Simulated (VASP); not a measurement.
# MnO (Fm-3m) in VASP: notebook

The runs below take MnO through single point, relaxation of cell and atoms, with PBE+U.

All numbers are computed with VASP 6.6.1; they aren't measurements. Logs are shortened: lines on timing, memory, paths and dates and some standing lists are left out, and cuts for length are marked.

### 1 The cell of the first run

It takes space group Fm-3m (No. 225, cubic). The conventional cell has a = 4.432 Å, b = 4.432 Å, c = 4.432 Å, α = 90.00°, β = 90.00°, γ = 90.00°. Mn (site symmetry m-3m) has 6 O at 2.22 Å within 2.9 Å. Within 2.9 Å of O (site symmetry m-3m) lie 6 Mn at 2.22 Å.

### 2 Single point, PBE+U, collinear spin, ferromagnetic start

The input, INCAR:

```
SYSTEM = MnO
  PREC = Accurate
  ENCUT = 600
  EDIFF = 1E-6
  ISMEAR = 0
  SIGMA = 0.02
  LREAL = .False.
  LASPH = .True.
  NELM = 200
  ALGO = Normal
  ISIF = 2
  LWAVE = .False.
  LCHARG = .True.
  ISPIN = 2
  MAGMOM = 5 5 0 0
  LORBIT = 11
  LMAXMIX = 4
  LDAU = .True.
  LDAUTYPE = 2
  LDAUL = 2 -1
  LDAUU = 6 0
  LDAUJ = 0 0
  LDAUPRINT = 1
  GGA = PE
  LELF = .True.
  LVHAR = .True.
  NBANDS = 31
  GGA_COMPAT = .False.
```

The input, KPOINTS:

```
Automatic mesh
0
Gamma
  6 8 8
  0 0 0
```

The input, POSCAR:

```
MnO
1.0
    0.0000000000      0.0000000000      4.4316000000
    2.2158000000      2.2158000000      0.0000000000
   -2.2158000000      2.2158000000      0.0000000000
Mn O
2 2
Direct
    0.0000000000      0.0000000000      0.0000000000
    0.5000000000      0.5000000000      0.5000000000
    0.0000000000      0.5000000000      0.5000000000
    0.5000000000      0.0000000000      0.0000000000
```

Potentials or basis: VASP PAW PBE potentials, release 64 (Mn_pv, O).

Launch:

```sh
$ cat potpaw_PBE.64/Mn_pv/POTCAR potpaw_PBE.64/O/POTCAR > POTCAR
$ mpirun -np 1 vasp_std > vasp.out
```

OUTCAR:

```text
SYSTEM = MnO
   PREC = Accurate
   ENCUT = 600
   EDIFF = 1E-6
   ISMEAR = 0
   LREAL = .False.
   LASPH = .True.
   NELM = 200
   ISIF = 2
   ISPIN = 2
   LORBIT = 11
   GGA = PE

 ion  position               nearest neighbor table
   1  0.000  0.000  0.000-   3 2.22   4 2.22   3 2.22   3 2.22   3 2.22   4 2.22   2 3.13   2 3.13
                             2 3.13   2 3.13   2 3.13   2 3.13   2 3.13   2 3.13
   2  0.500  0.500  0.500-   3 2.22   4 2.22   4 2.22   4 2.22   4 2.22   3 2.22   1 3.13   1 3.13
                             1 3.13   1 3.13   1 3.13   1 3.13   1 3.13   1 3.13
   3  0.000  0.500  0.500-   1 2.22   2 2.22   1 2.22   1 2.22   1 2.22   2 2.22
   4  0.500  0.000  0.000-   1 2.22   2 2.22   2 2.22   2 2.22   2 2.22   1 2.22

  LATTYP: Found a simple tetragonal cell.
 ALAT       =     3.1336144115
 C/A-ratio  =     1.4142135624

  Lattice vectors:

 A1 = (   2.2158000000,   2.2158000000,   0.0000000000)
 A2 = (  -2.2158000000,   2.2158000000,   0.0000000000)
 A3 = (   0.0000000000,   0.0000000000,   4.4316000000)

Analysis of symmetry for initial positions (statically):
=====================================================================
 Subroutine PRICEL returns following result:

  LATTYP: Found a face centered cubic cell.
 ALAT       =     4.4316000000
[... 12 lines left out ...]
 Subroutine GETGRP returns: Found 16 space group operations
 (whereof 16 operations were pure point group operations)
 out of a pool of 16 trial point group operations.

The static configuration has the point symmetry D_4h.

Analysis of symmetry for dynamics (positions and initial velocities):
=====================================================================
 Subroutine PRICEL returns following result:

  LATTYP: Found a face centered cubic cell.
 ALAT       =     4.4316000000
[... 12 lines left out ...]
 Subroutine GETGRP returns: Found 16 space group operations
 (whereof 16 operations were pure point group operations)
 out of a pool of 16 trial point group operations.

The dynamic configuration has the point symmetry D_4h.

Analysis of structural, dynamic, and magnetic symmetry:
=====================================================================
 Subroutine PRICEL returns following result:

  LATTYP: Found a face centered cubic cell.
 ALAT       =     4.4316000000
[... 12 lines left out ...]
 Subroutine GETGRP returns: Found 16 space group operations
 (whereof 16 operations were pure point group operations)
 out of a pool of 16 trial point group operations.

The overall configuration has the point symmetry D_4h.

 Subroutine INISYM returns: Found 16 space group operations
 (whereof 16 operations are pure point group operations),
 and found     2 'primitive' translations

----------------------------------------------------------------------------------------

                                     Primitive cell

  volume of cell :      21.7581

  direct lattice vectors                    reciprocal lattice vectors
     0.000000000  2.215800000  2.215800000     0.225652135  0.225652135  0.225652135
    -2.215800000  2.215800000  0.000000000    -0.225652135  0.225652135 -0.225652135
    -2.215800000  0.000000000  2.215800000    -0.225652135 -0.225652135  0.225652135

  length of vectors
     3.133614412  3.133614412  3.133614412     0.390840962  0.390840962  0.390840962

  position of ions in fractional coordinates (direct lattice)
     0.000000000  0.000000000  0.000000000
[... 142 lines left out ...]

  o =  0.0163  v =  0.0000  0.0000  0.0000  0.0000  0.0000  1.0000  0.0000  0.0000  0.0000  0.0000      0.0000  0.0000  0.0000  0.0000  0.0000  0.0000  0.0000  0.0000  0.0000  0.0000
  o =  0.0163  v =  0.0000  0.0000  0.0000  0.0000  0.0000  0.0000 -0.0064  0.0000  1.0000  0.0000      0.0000  0.0000  0.0000  0.0000  0.0000  0.0000  0.0000  0.0000  0.0000  0.0000
  o =  0.0163  v =  0.0000  0.0000  0.0000  0.0000  0.0000  0.0000 -1.0000  0.0000 -0.0064  0.0000      0.0000  0.0000  0.0000  0.0000  0.0000  0.0000  0.0000  0.0000  0.0000  0.0000
  o =  0.0642  v =  0.0000  0.0000  0.0000  0.0000  0.0000  0.0000  0.0000  1.0000 -0.0000 -0.0000      0.0000  0.0000  0.0000  0.0000  0.0000  0.0000  0.0000  0.0000  0.0000  0.0000
  o =  0.0642  v =  0.0000  0.0000  0.0000  0.0000  0.0000  0.0000  0.0000  0.0000 -0.0000  1.0000      0.0000  0.0000  0.0000  0.0000  0.0000  0.0000  0.0000  0.0000  0.0000  0.0000
  o =  0.9467  v =  1.0000  0.0000  0.0000  0.0000  0.0000  0.0000  0.0000  0.0000  0.0000  0.0000      0.0000  0.0000  0.0000  0.0000  0.0000  0.0000  0.0000  0.0000  0.0000  0.0000
  o =  0.9467  v =  0.0000  0.6718 -0.0000  0.7407 -0.0000  0.0000  0.0000  0.0000  0.0000  0.0000      0.0000  0.0000  0.0000  0.0000  0.0000  0.0000  0.0000  0.0000  0.0000  0.0000
  o =  0.9467  v =  0.0000 -0.7407  0.0000  0.6718  0.0000  0.0000  0.0000  0.0000  0.0000  0.0000      0.0000  0.0000  0.0000  0.0000  0.0000  0.0000  0.0000  0.0000  0.0000  0.0000
  o =  0.9835  v =  0.0000 -0.0000 -1.0000 -0.0000 -0.0000  0.0000  0.0000  0.0000  0.0000  0.0000      0.0000  0.0000  0.0000  0.0000  0.0000  0.0000  0.0000  0.0000  0.0000  0.0000
  o =  0.9835  v =  0.0000  0.0000 -0.0000  0.0000  1.0000  0.0000  0.0000  0.0000  0.0000  0.0000      0.0000  0.0000  0.0000  0.0000  0.0000  0.0000  0.0000  0.0000  0.0000  0.0000

atom =   2  type =  1  l = 2

 onsite density matrix

spin component  1

  0.9467 -0.0000  0.0000  0.0000  0.0000
 -0.0000  0.9467 -0.0000  0.0000 -0.0000
  0.0000 -0.0000  0.9835 -0.0000 -0.0000
  0.0000  0.0000 -0.0000  0.9467  0.0000
  0.0000 -0.0000 -0.0000  0.0000  0.9835

spin component  2

  0.0163  0.0000 -0.0000 -0.0000  0.0000
  0.0000  0.0163 -0.0000  0.0000  0.0000
 -0.0000 -0.0000  0.0642 -0.0000  0.0000
 -0.0000  0.0000 -0.0000  0.0163 -0.0000
  0.0000  0.0000  0.0000 -0.0000  0.0642

 occupancies and eigenvectors

  o =  0.0163  v =  0.0000  0.0000  0.0000  0.0000  0.0000  1.0000 -0.0000  0.0000  0.0000 -0.0000      0.0000  0.0000  0.0000  0.0000  0.0000  0.0000  0.0000  0.0000  0.0000  0.0000
  o =  0.0163  v =  0.0000  0.0000  0.0000  0.0000  0.0000  0.0000  0.0133  0.0000 -0.9999 -0.0000      0.0000  0.0000  0.0000  0.0000  0.0000  0.0000  0.0000  0.0000  0.0000  0.0000
  o =  0.0163  v =  0.0000  0.0000  0.0000  0.0000  0.0000  0.0000  0.9999  0.0000  0.0133 -0.0000      0.0000  0.0000  0.0000  0.0000  0.0000  0.0000  0.0000  0.0000  0.0000  0.0000
  o =  0.0642  v =  0.0000  0.0000  0.0000  0.0000  0.0000 -0.0000 -0.0000  1.0000  0.0000 -0.0000      0.0000  0.0000  0.0000  0.0000  0.0000  0.0000  0.0000  0.0000  0.0000  0.0000
  o =  0.0642  v =  0.0000  0.0000  0.0000  0.0000  0.0000  0.0000  0.0000  0.0000 -0.0000  1.0000      0.0000  0.0000  0.0000  0.0000  0.0000  0.0000  0.0000  0.0000  0.0000  0.0000
  o =  0.9467  v =  1.0000  0.0000  0.0000  0.0000  0.0000  0.0000  0.0000  0.0000  0.0000  0.0000      0.0000  0.0000  0.0000  0.0000  0.0000  0.0000  0.0000  0.0000  0.0000  0.0000
  o =  0.9467  v =  0.0000  0.8351 -0.0000  0.5500  0.0000  0.0000  0.0000  0.0000  0.0000  0.0000      0.0000  0.0000  0.0000  0.0000  0.0000  0.0000  0.0000  0.0000  0.0000  0.0000
  o =  0.9467  v =  0.0000  0.5500 -0.0000 -0.8351  0.0000  0.0000  0.0000  0.0000  0.0000  0.0000      0.0000  0.0000  0.0000  0.0000  0.0000  0.0000  0.0000  0.0000  0.0000  0.0000
  o =  0.9835  v =  0.0000  0.0000  1.0000 -0.0000  0.0000  0.0000  0.0000  0.0000  0.0000  0.0000      0.0000  0.0000  0.0000  0.0000  0.0000  0.0000  0.0000  0.0000  0.0000  0.0000
  o =  0.9835  v =  0.0000  0.0000  0.0000 -0.0000 -1.0000  0.0000  0.0000  0.0000  0.0000  0.0000      0.0000  0.0000  0.0000  0.0000  0.0000  0.0000  0.0000  0.0000  0.0000  0.0000

 number of electron      38.0000007 magnetization      10.0000006

 Free energy of the ion-electron system (eV)
  ---------------------------------------------------
  ext. energy  EPLUGINS =         0.00000000
  ---------------------------------------------------
  free energy    TOTEN  =       -30.10507279 eV

  energy without entropy =      -30.10507279  energy(sigma->0) =      -30.10507279

 E-fermi :   6.9124     XC(G=0): -11.8387

 val. band max:        6.6648433485   @ k =   0.5000   0.5000   0.0000
 cond. band min:       7.3183281250   @ k =   0.0000   0.0000   0.0000
 fundamental gap:      0.6534847765
 Fermi energy:         6.9124190065

 spin component 1

 k-point     1 :       0.0000    0.0000    0.0000
  band No.  band energies     occupation
      1     -42.7791      1.00000
      2     -42.7438      1.00000
      3     -42.7438      1.00000
      4     -42.7194      1.00000
      5     -42.7194      1.00000
      6     -42.7194      1.00000
[... 1625 lines left out ...]
     30      20.2674      0.00000
     31      23.4927      0.00000

 [... further k-points ...]

------------------------ aborting loop because EDIFF is reached ----------------------------------------

  FORCE on cell =-STRESS in cart. coord.  units (eV):
  Direction    XX          YY          ZZ          XY          YZ          ZX
  --------------------------------------------------------------------------------------
  -------------------------------------------------------------------------------------
  Total        2.8141682      2.8141682      2.8171959      0.0000000     -0.0000000      0.0000000
  in kB      103.6117411    103.6117411    103.7232123      0.0000000     -0.0000000      0.0000000
  external PRESSURE =     103.6488982 kB  Pullay stress =       0.0000000 kB

 VOLUME and BASIS-vectors are now :
 -----------------------------------------------------------------------------
  energy-cutoff  :      600.00
  volume of cell :       43.52
      direct lattice vectors                 reciprocal lattice vectors
     0.000000000  0.000000000  4.431600000     0.000000000  0.000000000  0.225652135
     2.215800000  2.215800000  0.000000000     0.225652135  0.225652135  0.000000000
    -2.215800000  2.215800000  0.000000000    -0.225652135  0.225652135  0.000000000

 POSITION                                       TOTAL-FORCE (eV/Angst)
 -----------------------------------------------------------------------------------
      0.00000      0.00000      0.00000         0.000000     -0.000000      0.000000
      0.00000      2.21580      2.21580        -0.000000      0.000000     -0.000000
      0.00000      2.21580      0.00000         0.000000     -0.000000      0.000000
      0.00000      0.00000      2.21580         0.000000     -0.000000      0.000000
 -----------------------------------------------------------------------------------
    total drift:                                0.000000      0.000000      0.000000

  FREE ENERGIE OF THE ION-ELECTRON SYSTEM (eV)
  ---------------------------------------------------
  free  energy   TOTEN  =       -30.1050727892 eV

  energy  without entropy=      -30.1050727892  energy(sigma->0) =      -30.10507279

 total charge

# of ion       s       p       d       tot
------------------------------------------
    1        0.211   6.189   4.964  11.364
    2        0.211   6.189   4.964  11.364
    3        1.550   3.473   0.000   5.023
    4        1.550   3.473   0.000   5.023
--------------------------------------------------
tot          3.522  19.324   9.929  32.775

 magnetization (x)

# of ion       s       p       d       tot
------------------------------------------
    1        0.032   0.027   4.619   4.678
    2        0.032   0.027   4.619   4.678
    3        0.020   0.101   0.000   0.121
    4        0.020   0.101   0.000   0.121
--------------------------------------------------
tot          0.105   0.256   9.238   9.599
```

Run time: 2.3 min. Hardware: 1 thread of Oxide Virtual Turin-like, shared host; peak memory 0.25 GiB.

Results:

| Property | Result |
| --- | --- |
| Free energy | -30.1051 eV |
| Pressure | 10.4 GPa |
| Band gap on the k mesh | 0.65 eV |
| Net moment | 10.00 μB per cell |
| Site moments | Mn +4.68; O +0.12 μB |
| Valence electrons inside the program's atomic spheres | Mn 11.36; O 5.02 |

Levels at points of the mesh, in eV from the valence-band top:
Spin up:
| k point | band 20 | band 21 | band 22 | band 23 | band 24 | band 25 | band 26 | band 27 | band 28 | band 29 |
| --- | --- | --- | --- | --- | --- | --- | --- | --- | --- | --- |
| (0.00, 0.00, 0.00) | -3.48 | -3.48 | -2.38 | -2.38 | -2.38 | 0.65 | 6.05 | 9.13 | 10.45 | 14.90 |
| (0.50, 0.00, 0.00) | -2.33 | -2.32 | -2.32 | -2.32 | -2.32 | 4.52 | 4.52 | 11.55 | 11.55 | 12.32 |
| (0.00, 0.50, 0.00) | -2.63 | -2.38 | -2.38 | -0.12 | -0.12 | 5.95 | 5.95 | 9.61 | 9.61 | 10.24 |
| (0.50, 0.50, 0.00) | -2.83 | 0.00 | 0.00 | 0.00 | 0.00 | 4.58 | 4.58 | 8.94 | 8.94 | 12.96 |
| (0.00, 0.50, 0.50) | -3.58 | -3.48 | -3.48 | -3.48 | -3.48 | 6.05 | 6.05 | 9.13 | 9.13 | 10.45 |
| (0.50, 0.50, 0.50) | -3.20 | -3.20 | -3.20 | -1.62 | -1.62 | 8.17 | 8.17 | 9.23 | 9.23 | 9.23 |
Spin down:
| k point | band 12 | band 13 | band 14 | band 15 | band 16 | band 17 |
| --- | --- | --- | --- | --- | --- | --- |
| (0.00, 0.00, 0.00) | -2.13 | -2.13 | -2.13 | 2.00 | 2.28 | 4.41 |
| (0.50, 0.00, 0.00) | -2.74 | -2.74 | -2.74 | 3.23 | 3.23 | 4.29 |
| (0.00, 0.50, 0.00) | -3.78 | -3.16 | -3.16 | 4.87 | 4.87 | 5.20 |
| (0.50, 0.50, 0.00) | -3.21 | -3.21 | -3.21 | 5.45 | 5.45 | 5.65 |
| (0.00, 0.50, 0.50) | -3.14 | -3.14 | -3.14 | 2.28 | 2.28 | 5.70 |
| (0.50, 0.50, 0.50) | -4.46 | -3.82 | -3.82 | 4.69 | 4.69 | 4.69 |

Eigenvalues of the final occupation matrices:
| site | spin | trace | eigenvalues |
| --- | --- | --- | --- |
| site 1 d | 1 | 4.81 | 0.95 0.95 0.95 0.98 0.98 |
| site 1 d | 2 | 0.18 | 0.02 0.02 0.02 0.06 0.06 |
| site 2 d | 1 | 4.81 | 0.95 0.95 0.95 0.98 0.98 |
| site 2 d | 2 | 0.18 | 0.02 0.02 0.02 0.06 0.06 |

Caveat: the cell stands under pressure; the run started ferromagnetic, and an antiferromagnetic order may lie lower in energy.

### 3 Relaxation of cell and atoms, PBE+U, collinear spin, antiferromagnetic start

The input, INCAR:

```
SYSTEM = MnO
PREC     = Accurate       ! precision mode
ENCUT    = 600            ! plane-wave cutoff, eV
EDIFF    = 1E-7           ! SCF threshold, eV
ISMEAR   = 0              ! smearing method
SIGMA    = 0.01           ! smearing width, eV
LREAL    = .False.        ! projectors in reciprocal space
LASPH    = .True.         ! aspherical terms in the spheres
NELM     = 200            ! most SCF steps
ALGO     = Normal         ! electronic algorithm
ISIF     = 3              ! what is computed and relaxed
LWAVE    = .False.        ! write WAVECAR
LCHARG   = .False.        ! write CHGCAR
ISPIN    = 2              ! spin polarisation
MAGMOM   = 5 -5 0 0       ! initial moments
LORBIT   = 11             ! projections on sites
LMAXMIX  = 4              ! l up to which the mixer works
LDAU     = .True.         ! DFT+U
LDAUTYPE = 2            
LDAUL    = 2 -1           ! shell
LDAUU    = 6 0            ! U, eV
LDAUJ    = 0 0          
LDAUPRINT= 1            
GGA      = PE             ! functional
IBRION   = 2              ! ionic algorithm
NSW      = 80             ! ionic steps
EDIFFG   = -0.003         ! ionic threshold
GGA_COMPAT= .False.      
NELMIN   = 4
```

The input, KPOINTS:

```
Automatic mesh
0
Gamma
  6 6 6
  0 0 0
```

The input, POSCAR:

```
MnO
1.0
    2.2158000000      2.2158000000      4.4316000000
    4.4316000000      2.2158000000      2.2158000000
    2.2158000000      4.4316000000      2.2158000000
Mn O
2 2
Direct
    0.0000000000      0.0000000000      0.0000000000
    0.5000000000      0.5000000000      0.5000000000
    0.2500000000      0.2500000000      0.2500000000
    0.7500000000      0.7500000000      0.7500000000
```

Potentials or basis: VASP PAW PBE potentials, release 64 (Mn_pv, O).

Launch:

```sh
$ cat potpaw_PBE.64/Mn_pv/POTCAR potpaw_PBE.64/O/POTCAR > POTCAR
$ mpirun -np 1 vasp_std > vasp.out
```

Run time: 18 min. Hardware: 1 thread of Oxide Virtual Turin-like, shared host; peak memory 0.39 GiB.

It converged, with:

| Property | Result |
| --- | --- |
| Free energy | -30.2744 eV |
| Relaxed volume | 11.48 Å³/atom |
| Relaxed cell | a = 5.479 Å, b = 5.479 Å, c = 5.479 Å, α = 34.03°, β = 34.03°, γ = 34.03° |
| Space group after relaxing (to 0.1 Å) | Fm-3m (No. 225) |
| Energy gained by relaxing | 16.1 meV/atom |
| Ionic steps | 5 |
| Pressure after relaxing | 0.0 GPa |
| Band gap on the k mesh | 1.92 eV |
| Net moment | 0.00 μB per cell |
| Site moments | Mn +4.65, -4.65; O +0.00 μB |
| Valence electrons inside the program's atomic spheres | Mn 11.31; O 4.99 |

The path:
```tsv
step	energy change (eV)	largest force (eV/Å)	pressure (GPa)	volume (Å³)
1	0.0000	0.0000	8.44	43.52
2	-0.0484	0.0000	-3.67	47.23
3	-0.0630	0.0000	-0.11	45.96
4	-0.0639	0.0000	-0.06	45.94
5	-0.0642	0.0000	-0.01	45.91
```

Final structure:
```yaml
crystal:
  lattice:
    - [2.22141, 2.22141, 4.48868]
    - [4.48868, 2.22141, 2.22141]
    - [2.22141, 4.48868, 2.22141]
  atoms:
    - { symbol: Mn, position: [0.00000, 0.00000, 0.00000] }
    - { symbol: Mn, position: [0.50000, 0.50000, 0.50000] }
    - { symbol: O, position: [0.25000, 0.25000, 0.25000] }
    - { symbol: O, position: [0.75000, 0.75000, 0.75000] }
```

Levels at points of the mesh, in eV from the valence-band top:
Spin up:
```tsv
k point	band 16	band 17	band 18	band 19	band 20	band 21	band 22	band 23
(0.00, 0.00, 0.00)	-1.22	-1.14	-0.52	-0.52	1.92	5.76	5.86	6.01
(0.50, 0.00, 0.00)	-2.25	-2.18	-0.73	-0.33	4.66	6.34	6.88	6.95
(0.50, 0.50, 0.00)	-2.24	-2.15	-0.36	-0.30	4.86	5.85	6.68	6.85
(0.50, 0.50, 0.50)	-1.77	-1.77	0.00	0.00	4.30	4.41	5.75	5.96
```
Spin down:
```
           k point  band 16  band 17  band 18  band 19  band 20  band 21  band 22  band 23
(0.00, 0.00, 0.00)    -1.22    -1.14    -0.52    -0.52     1.92     5.76     5.86     6.01
(0.50, 0.00, 0.00)    -2.25    -2.18    -0.73    -0.33     4.66     6.34     6.88     6.95
(0.50, 0.50, 0.00)    -2.24    -2.15    -0.36    -0.30     4.86     5.85     6.68     6.85
(0.50, 0.50, 0.50)    -1.77    -1.77     0.00     0.00     4.30     4.41     5.75     5.96
```

Eigenvalues of the final occupation matrices:
```
    site  spin  trace               eigenvalues
site 1 d     1   4.79  0.94 0.94 0.94 0.98 0.98
site 1 d     2   0.17  0.02 0.02 0.02 0.06 0.06
site 2 d     1   0.17  0.02 0.02 0.02 0.06 0.06
site 2 d     2   4.79  0.94 0.94 0.94 0.98 0.98
```

A k mesh can miss the band edges. The state reached can hang on the start; a lower one may exist.
